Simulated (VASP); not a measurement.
Write the native input for VASP 6.6.1 that does the following.

| Property | Result |
| --- | --- |
| Task | single point |
| Functional | PBEsol |
| Potentials or basis | VASP PAW PBE potentials, release 64 (K_sv) |
| Cutoff | 500 eV |
| k mesh | 6 × 6 × 2 |
| Occupations | fermi-dirac, width 0.1 eV |
| Spin | no spin polarisation |
| Dipole correction | no |
| Further INCAR settings | ALGO = Normal; EDIFF = 1e-06; NBANDS = 26 |

The structure of K lies in POSCAR:

```
K
1.0
    4.6875974683      0.0000000000      0.0000000000
   -2.3437987341      4.0595785096      0.0000000000
    0.0000000000      0.0000000000     15.4330614331
K
4
Direct
    0.0000000000      0.0000000000      0.0000000000
    0.3333333333      0.6666666667      0.7500000000
    0.0000000000      0.0000000000      0.5000000000
    0.6666666667      0.3333333333      0.2500000000
```

This isn't the form of K at room conditions, which is bcc.

The input as run:

INCAR

```
PREC = Accurate
ENCUT = 500
EDIFF = 1E-6
ISMEAR = -1
SIGMA = 0.1
LREAL = False
LASPH = True
NELM = 120
ALGO = Normal
ISIF = 2
LWAVE = False
LCHARG = False
GGA = PS
NBANDS = 26
GGA_COMPAT = False
```

KPOINTS

```
Automatic mesh
0
Gamma
  6 6 2
```

Potentials or basis: VASP PAW PBE potentials, release 64 (K_sv).

Command:

```console
$ cat potpaw_PBE.64/K_sv/POTCAR > POTCAR
$ mpirun -np 1 vasp_std > vasp.out
```

Results of the run:

- Pressure: -0.1 GPa
- Band gap on the k mesh: zero (bands 18 and 19 overlap by 2.36 eV)

Caveat: the PAW data sets were made with another functional, which shifts forces and pressure a little.

Run time: 97 s on 1 thread of Intel Xeon 8481C, on a shared host, peak memory 0.41 GiB.
